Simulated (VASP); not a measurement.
A run of VASP 6.6.1 is set up as follows.

INCAR

```
SYSTEM = Ta
  PREC = Accurate
  ENCUT = 400
  EDIFF = 1E-8
  ISMEAR = -1
  SIGMA = 0.05
  LREAL = .False.
  LASPH = .True.
  NELM = 200
  ALGO = Normal
  ISIF = 2
  LWAVE = .False.
  LCHARG = .False.
  MAGMOM = 0 0 0
  LORBIT = 11
  LSORBIT = .True.
  GGA_COMPAT = .False.
  LORBMOM = .True.
  LMAXMIX = 4
  LEFG = .True.
  NBANDS = 22
```

KPOINTS

```
regular mesh
0
Gamma
  14 14 14
  0 0 0
```

File POSCAR:

```
Ta
1.0
   -1.6549278069      1.6549278069      1.6549278069
    1.6549278069     -1.6549278069      1.6549278069
    1.6549278069      1.6549278069     -1.6549278069
Ta
1
Direct
    0.0000000000      0.0000000000      0.0000000000
```

Potentials or basis: VASP PAW LDA potentials, release 64 (Ta_pv).

Command:

```bash
$ cat potpaw_LDA.64/Ta_pv/POTCAR > POTCAR
$ mpirun -np 1 vasp_ncl > vasp.out
```

What does it give for the net moment?

0.00 μB per cell.

What does it give for the pressure?

-9.5 GPa.

Moments on the atoms (μB; x, y, z):
```
Ta  0.00 0.00 0.00
```

Caveat: the cell stands under tension.

Cost: the VASP run behind this took 76 s of wall time on one MPI rank of Intel Xeon 8481C. The host was shared, so the time is rough.
